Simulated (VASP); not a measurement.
# Te2Mo (P6_3/mmc) in VASP: single point with r2SCAN

Aim: the single point of Te2Mo with r2SCAN.

All numbers are computed with VASP 6.6.1; they aren't measurements. Logs are shortened: lines on timing, memory, paths and dates and some standing lists are left out, and cuts for length are marked.

**1. The cell of the first run**

Symmetry: P6_3/mmc, No. 194, hexagonal system. Conventional cell: a = 3.518 Å, b = 3.518 Å, c = 13.974 Å, α = 90.00°, β = 90.00°, γ = 120.00°. Within 3.7 Å of Te (site symmetry 3m) lie 3 Mo at 2.72 Å and 7 Te at 3.52 to 3.61 Å. Within 3.6 Å of Mo (site symmetry -6m2) lie 6 Te at 2.72 Å and 6 Mo at 3.52 Å.

**2. Single point, r2SCAN, collinear spin, zero start**

POSCAR

```
Te2Mo
1.0
    3.5181997400      0.0000000000      0.0000000000
   -1.7590998700      3.0468503500      0.0000000000
    0.0000000000      0.0000000000     13.9735999500
Te Mo
4 2
Direct
    0.3333333333      0.6666666667      0.6210000000
    0.6666666667      0.3333333333      0.1210000000
    0.3333333333      0.6666666667      0.8790000000
    0.6666666667      0.3333333333      0.3790000000
    0.3333333333      0.6666666667      0.2500000000
    0.6666666667      0.3333333333      0.7500000000
```

INCAR.step1

```
SYSTEM = Te2Mo
ALGO = Normal ; EDIFF = 1E-4
ENCUT = 520 ; GGA = PE
ISMEAR = 0 ; ISPIN = 2
LASPH = .True. ; LCHARG = .False.
LMAXMIX = 4 ; LREAL = .False.
LWAVE = .True. ; MAGMOM = 0 0 0 0 0 0
NBANDS = 39 ; NELM = 150
PREC = Accurate ; SIGMA = 0.05
```

INCAR.step2

```
SYSTEM = Te2Mo
ALGO = Normal ; EDIFF = 1E-7
ENCUT = 520 ; ISIF = 2
ISMEAR = 0 ; ISPIN = 2
ISTART = 1 ; LASPH = .True.
LCHARG = .False. ; LMAXMIX = 4
LMIXTAU = .True. ; LORBIT = 11
LREAL = .False. ; LWAVE = .False.
MAGMOM = 0 0 0 0 0 0 ; METAGGA = R2SCAN
NBANDS = 39 ; NELM = 150
PREC = Accurate ; SIGMA = 0.05
```

KPOINTS

```
k-points
0
Gamma
  6 6 2
  0 0 0
```

Potentials or basis: VASP PAW PBE potentials, release 64 (Te, Mo_sv).

Run with:

```bash
cat potpaw_PBE.64/Te/POTCAR potpaw_PBE.64/Mo_sv/POTCAR > POTCAR
cp INCAR.step1 INCAR
mpirun -np 1 vasp_std > vasp.out
cp INCAR.step2 INCAR
mpirun -np 1 vasp_std > vasp.out
```

OUTCAR:

```text
SYSTEM = Te2Mo
   EDIFF = 1E-7
   ENCUT = 520
   ISIF = 2
   ISMEAR = 0
   ISPIN = 2
   ISTART = 1
   LASPH = .True.
   LORBIT = 11
   LREAL = .False.
   METAGGA = R2SCAN
   NELM = 150
   PREC = Accurate

 ion  position               nearest neighbor table
   1  0.333  0.667  0.621-   6 2.72   6 2.72   6 2.72   3 3.61
   2  0.667  0.333  0.121-   5 2.72   5 2.72   5 2.72   4 3.61
   3  0.333  0.667  0.879-   6 2.72   6 2.72   6 2.72   1 3.61
   4  0.667  0.333  0.379-   5 2.72   5 2.72   5 2.72   2 3.61
   5  0.333  0.667  0.250-   2 2.72   4 2.72   2 2.72   4 2.72   2 2.72   4 2.72
   6  0.667  0.333  0.750-   1 2.72   3 2.72   1 2.72   3 2.72   1 2.72   3 2.72

  LATTYP: Found a hexagonal cell.
 ALAT       =     3.5181997400
 C/A-ratio  =     3.9718040426

  Lattice vectors:

 A1 = (   3.5181997400,   0.0000000000,   0.0000000000)
 A2 = (  -1.7590998700,   3.0468503500,   0.0000000000)
 A3 = (   0.0000000000,   0.0000000000,  13.9735999500)

Analysis of symmetry for initial positions (statically):
=====================================================================
 Subroutine PRICEL returns:
 Original cell was already a primitive cell.

 Routine SETGRP: Setting up the symmetry group for a
 hexagonal supercell.

 Subroutine GETGRP returns: Found 24 space group operations
 (whereof 12 operations were pure point group operations)
 out of a pool of 24 trial point group operations.

The static configuration has the point symmetry D_3d.
 The point group associated with its full space group is D_6h.

Analysis of symmetry for dynamics (positions and initial velocities):
=====================================================================
 Subroutine PRICEL returns:
 Original cell was already a primitive cell.

 Routine SETGRP: Setting up the symmetry group for a
 hexagonal supercell.

 Subroutine GETGRP returns: Found 24 space group operations
 (whereof 12 operations were pure point group operations)
 out of a pool of 24 trial point group operations.

The dynamic configuration has the point symmetry D_3d.
 The point group associated with its full space group is D_6h.

Analysis of structural, dynamic, and magnetic symmetry:
=====================================================================
 Subroutine PRICEL returns:
 Original cell was already a primitive cell.

 Routine SETGRP: Setting up the symmetry group for a
 hexagonal supercell.

[... 135 lines left out ...]
  energy-cutoff  :      520.00
  volume of cell :      149.79
 maximum number of plane-waves:      4095
 NGX is ok and might be reduce to    28

 number of electron      51.9999997 magnetization       0.0000000

 number of electron      51.9999997 magnetization      -0.0000000

 Free energy of the ion-electron system (eV)
  ---------------------------------------------------
  ext. energy  EPLUGINS =         0.00000000
  ---------------------------------------------------
  free energy    TOTEN  =      -155.58510353 eV

  energy without entropy =     -155.58510353  energy(sigma->0) =     -155.58510353

 E-fermi :   8.4609     XC(G=0): -11.0266

 val. band max:        8.0726461682   @ k =   0.0000   0.0000   0.0000
 cond. band min:       9.0076754338   @ k =   0.1667   0.1667   0.0000
 fundamental gap:      0.9350292656
 Fermi energy:         8.4609143458

 spin component 1

 k-point     1 :       0.0000    0.0000    0.0000
  band No.  band energies     occupation
      1     -54.7092      1.00000
      2     -54.7092      1.00000
      3     -28.1565      1.00000
      4     -28.1565      1.00000
      5     -28.0295      1.00000
      6     -28.0295      1.00000
[... 563 lines left out ...]
     37      14.2232      0.00000
     38      14.2232      0.00000
 Fermi energy:         8.4609143458

 spin component 2

 k-point     1 :       0.0000    0.0000    0.0000
  band No.  band energies     occupation
      1     -54.7092      1.00000
      2     -54.7092      1.00000
      3     -28.1565      1.00000
      4     -28.1565      1.00000
      5     -28.0295      1.00000
      6     -28.0295      1.00000
[... 563 lines left out ...]
     37      14.2232      0.00000
     38      14.2232      0.00000
 [bands above 38 left out]

------------------------ aborting loop because EDIFF is reached ----------------------------------------

  FORCE on cell =-STRESS in cart. coord.  units (eV):
  Direction    XX          YY          ZZ          XY          YZ          ZX
  --------------------------------------------------------------------------------------
  -------------------------------------------------------------------------------------
  Total        2.3991246      2.3991246      1.8059169     -0.0000000      0.0000000      0.0000000
  in kB       25.6615842     25.6615842     19.3164995     -0.0000000      0.0000000      0.0000000
  external PRESSURE =      23.5465560 kB  Pullay stress =       0.0000000 kB

 VOLUME and BASIS-vectors are now :
 -----------------------------------------------------------------------------
  energy-cutoff  :      520.00
  volume of cell :      149.79
      direct lattice vectors                 reciprocal lattice vectors
     3.518199740  0.000000000  0.000000000     0.284236278  0.164103892  0.000000000
    -1.759099870  3.046850350  0.000000000     0.000000000  0.328207783  0.000000000
     0.000000000  0.000000000 13.973599950     0.000000000  0.000000000  0.071563520

 POSITION                                       TOTAL-FORCE (eV/Angst)
 -----------------------------------------------------------------------------------
     -0.00000      2.03123      8.67761        -0.000000     -0.000000      0.047836
      1.75910      1.01562      1.69081         0.000000      0.000000      0.047836
     -0.00000      2.03123     12.28279        -0.000000     -0.000000     -0.047836
      1.75910      1.01562      5.29599         0.000000     -0.000000     -0.047836
     -0.00000      2.03123      3.49340        -0.000000      0.000000      0.000000
      1.75910      1.01562     10.48020         0.000000     -0.000000      0.000000
 -----------------------------------------------------------------------------------
    total drift:                               -0.000000      0.000000     -0.000000

  FREE ENERGIE OF THE ION-ELECTRON SYSTEM (eV)
  ---------------------------------------------------
  free  energy   TOTEN  =      -155.5851035322 eV

  energy  without entropy=     -155.5851035322  energy(sigma->0) =     -155.58510353

 total charge

# of ion       s       p       d       tot
------------------------------------------
    1        1.393   2.020   0.066   3.480
    2        1.393   2.020   0.066   3.480
    3        1.393   2.020   0.066   3.480
    4        1.393   2.020   0.066   3.480
    5        2.249   6.150   3.959  12.358
    6        2.249   6.150   3.959  12.358
--------------------------------------------------
tot         10.070  20.382   8.183  38.634

 magnetization (x)

# of ion       s       p       d       tot
------------------------------------------
    1        0.000   0.000  -0.000   0.000
    2        0.000   0.000  -0.000   0.000
    3        0.000   0.000  -0.000   0.000
    4        0.000   0.000  -0.000   0.000
    5        0.000   0.000  -0.000   0.000
    6        0.000   0.000  -0.000   0.000
--------------------------------------------------
tot          0.000   0.000  -0.000   0.000
```

OSZICAR.step1:

```text
N       E                     dE             d eps       ncg     rms          rms(c)
DAV:   1     0.389685403027E+03    0.38969E+03   -0.26632E+04  2432   0.120E+03
DAV:   2    -0.175417759157E+02   -0.40723E+03   -0.39152E+03  2615   0.296E+02
DAV:   3    -0.368714200126E+02   -0.19330E+02   -0.18943E+02  2641   0.573E+01
DAV:   4    -0.372335142522E+02   -0.36209E+00   -0.36161E+00  2563   0.792E+00
DAV:   5    -0.372428118405E+02   -0.92976E-02   -0.92973E-02  2744   0.126E+00    0.218E+01
DAV:   6    -0.364752045689E+02    0.76761E+00   -0.53062E+00  2435   0.117E+01    0.890E+00
DAV:   7    -0.364278067220E+02    0.47398E-01   -0.40820E+00  2345   0.951E+00    0.614E+00
DAV:   8    -0.359855074302E+02    0.44230E+00   -0.90717E-01  2359   0.498E+00    0.232E+00
DAV:   9    -0.359936433811E+02   -0.81360E-02   -0.16040E-01  2556   0.168E+00    0.110E+00
DAV:  10    -0.359860535355E+02    0.75898E-02   -0.29409E-02  2396   0.924E-01    0.310E-01
DAV:  11    -0.359863411912E+02   -0.28766E-03   -0.16750E-03  2547   0.176E-01    0.139E-01
DAV:  12    -0.359862727313E+02    0.68460E-04   -0.97595E-05  1553   0.474E-02
   1 F= -.35986273E+02 E0= -.35986273E+02  d E =-.426384E-22  mag=     0.0000
```

It took 7 min on 1 thread of Intel Xeon Platinum 8488C (Sapphire Rapids), shared host; peak memory 0.44 GiB.

What came out:

* Free energy: -155.5851 eV
* Pressure: 2.4 GPa
* Largest force: 0.048 eV/Å
* Band gap on the k mesh: 0.94 eV (least direct gap 1.13 eV)
* Net moment: 0.00 μB per cell
* Valence electrons inside the program's atomic spheres: Te 3.48; Mo 12.36

Forces in eV/Å, atoms in the order of the input:
```
Te   0.000  0.000  0.048
Te   0.000  0.000  0.048
Te   0.000  0.000 -0.048
Te   0.000  0.000 -0.048
Mo   0.000  0.000  0.000
Mo   0.000  0.000  0.000
```

Caveat: the PAW data sets were made with another functional, which shifts forces and pressure a little; spin-orbit coupling is left out, which moves the levels of the heavy elements. A k mesh can miss the band edges.
